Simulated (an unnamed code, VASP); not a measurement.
# AlN in VASP and in the unnamed code

```
Al N
1.0
     3.16000    0.00000    0.00000
    -1.58000    2.73664    0.00000
     0.00000    0.00000   28.00000
Al N
1 1
Direct
  0.33333 0.66667 0.51530
  0.66667 0.33333 0.48470
```

Alike in both runs: task single point; functional r2SCAN; k mesh 9 × 9 × 1; occupations gaussian, width 0.02 eV; no spin polarisation.

|  | VASP | unnamed code |
| --- | --- | --- |
| version | VASP 6.6.1 | unnamed code |
| potentials or method | VASP PAW PBE potentials, release 64 (Al, N), cutoff 580 eV | scalar-relativistic, plane waves, PAW |
| valence electrons in the cell | 8 | 8 |

```csv
,VASP,unnamed code,unnamed code less VASP
gap on the k mesh at the Fermi level (eV),0.56,0.55,-0.003
least direct gap on the mesh (eV),0.56,0.55,-0.003
rms of the force components (eV/Å),3.387,3.383,-0.0044
```

VASP's potentials were made for PBE, not for r2SCAN. Atom by atom the forces differ by 0.004 eV/Å (rms over components).

Run times:

|  | VASP | unnamed code |
| --- | --- | --- |
| wall time | not given | 2.3 s |
| run on | 1 core | 4 threads |
| processor | Intel Xeon 6975P-C (Granite Rapids) | Intel Xeon 6975P-C (Granite Rapids) |
| launch command | `mpirun -np 1 vasp_std > vasp.out` | `dft run input.yaml --threads 4 --pin off --max-ram 12288MiB --backend cpu --events-out ev --progress --plain --runs-dir out` |

Each time is that of a single run on a shared host, so it is rough. A run may also have computed things that aren't shown. The unnamed code was a development build.
